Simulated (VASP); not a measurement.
The system is SnO.

```
Sn O
1.0
     3.81370    0.00000    0.00000
     0.00000    3.81370    0.00000
     0.00000    0.00000    4.88691
Sn O
2 2
Cartesian
  1.9068 0.0000 3.7367
  0.0000 1.9068 1.1503
  0.0000 0.0000 0.0000
  1.9068 1.9068 0.0000
```

* Program: VASP 6.6.1
* Task: relaxation of cell and atoms
* Functional: PBEsol
* Potentials or basis: VASP PAW PBE potentials, release 64 (Sn_d, O)
* Cutoff: 600 eV
* k mesh: 7 × 7 × 6
* Occupations: fermi-dirac, width 0.05 eV
* Spin: no spin polarisation

At the start: pressure -0.4 GPa; volume 17.77 Å³/atom.

How do energy, volume and symmetry change on relaxing?

Over 8 steps the energy falls by 2.7 meV/atom and the volume is 17.14 Å³/atom (-3.6 %); space group P4/nmm (No. 129, to 0.1 Å) before and after.

Step by step:
```csv
step,energy change (eV),largest force (eV/Å),pressure (GPa),volume (Å³)
1,0.0000,0.1573,-0.36,71.08
2,-0.0028,0.0984,-0.32,70.67
3,-0.0057,0.0538,-0.17,69.61
4,-0.0077,0.0022,0.18,69.12
5,-0.0088,0.0637,0.55,68.59
6,-0.0104,0.0083,0.04,68.64
7,-0.0106,0.0349,-0.16,68.66
8,-0.0107,0.0041,-0.05,68.55
```

Final structure:
```
Sn O
1.0
     3.80582    0.00000    0.00000
     0.00000    3.80582    0.00000
     0.00000    0.00000    4.73282
Sn O
2 2
Direct
  0.50000 0.00000 0.75575
  0.00000 0.50000 0.24425
  0.00000 0.00000 0.00000
  0.50000 0.50000 0.00000
```

Caveat: the PAW data sets were made with another functional, which shifts forces and pressure a little.

Cost: the PBEsol cell relaxation behind this (4 atoms in its input) took 2.7 min of wall time on one MPI rank of Intel Xeon 6975P-C (Granite Rapids). Command: `mpirun -np 1 vasp_std > vasp.out`. The host was shared with other jobs, which can slow a run.
